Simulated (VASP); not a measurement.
Write the native input for VASP 6.6.1 that does the following.

| Item | Value |
| --- | --- |
| Task | single point |
| Functional | r2SCAN |
| Potentials or basis | VASP PAW PBE potentials, release 64 (As) |
| Cutoff | 520 eV |
| k mesh | 8 × 8 × 8 |
| Occupations | fermi-dirac, width 0.02 eV |
| Spin | no spin polarisation |
| Dipole correction | no |
| Further INCAR settings | ALGO = Normal; EDIFF = 1e-06; NBANDS = 12 |

As:

```
As
1.0
     1.88158    1.08633    3.56137
    -1.88158    1.08633    3.56137
     0.00000   -2.17266    3.56137
As
2
Direct
  0.77388 0.77388 0.77388
  0.22612 0.22612 0.22612
```

One way to write it, as run:

POSCAR

```
As
1.0
    1.8815830591      1.0863324857      3.5613725952
   -1.8815830591      1.0863324857      3.5613725952
    0.0000000000     -2.1726649714      3.5613725952
As
2
Direct
    0.7738769962      0.7738769962      0.7738769962
    0.2261230038      0.2261230038      0.2261230038
```

INCAR.step1

```
ALGO     = Normal         # electronic algorithm
EDIFF    = 1E-4           # SCF threshold, eV
ENCUT    = 520            # plane-wave cutoff, eV
GGA      = PE             # functional
ISMEAR   = -1             # smearing method
LASPH    = True           # aspherical terms in the spheres
LCHARG   = False          # write CHGCAR
LREAL    = False          # projectors in reciprocal space
LWAVE    = True           # write WAVECAR
NBANDS   = 12             # bands
NELM     = 60             # most SCF steps
PREC     = Accurate       # precision mode
SIGMA    = 0.02           # smearing width, eV
```

INCAR.step2

```
ALGO     = Normal         # electronic algorithm
EDIFF    = 1E-6           # SCF threshold, eV
ENCUT    = 520            # plane-wave cutoff, eV
ISIF     = 2              # what is computed and relaxed
ISMEAR   = -1             # smearing method
ISTART   = 1            
LASPH    = True           # aspherical terms in the spheres
LCHARG   = False          # write CHGCAR
LMIXTAU  = True         
LREAL    = False          # projectors in reciprocal space
LWAVE    = False          # write WAVECAR
METAGGA  = R2SCAN         # meta-GGA
NBANDS   = 12             # bands
NELM     = 60             # most SCF steps
PREC     = Accurate       # precision mode
SIGMA    = 0.02           # smearing width, eV
```

KPOINTS

```
k-points
0
Gamma
  8 8 8
```

Potentials or basis: VASP PAW PBE potentials, release 64 (As).

Launch:

```sh
$ cat potpaw_PBE.64/As/POTCAR > POTCAR
$ cp INCAR.step1 INCAR
$ mpirun -np 1 vasp_std > vasp.out
$ cp INCAR.step2 INCAR
$ mpirun -np 1 vasp_std > vasp.out
```

Results of the run:

The pressure is 1.0 GPa. The largest force is 0.011 eV/Å and the band gap on the k mesh is zero (bands 5 and 6 overlap by 0.49 eV).

Caveat: the PAW data sets were made with another functional, which shifts forces and pressure a little.

It took 100 s on 1 thread of Intel(R) Xeon(R) Platinum 8488C (Sapphire Rapids), on a shared host, peak memory 0.19 GiB.
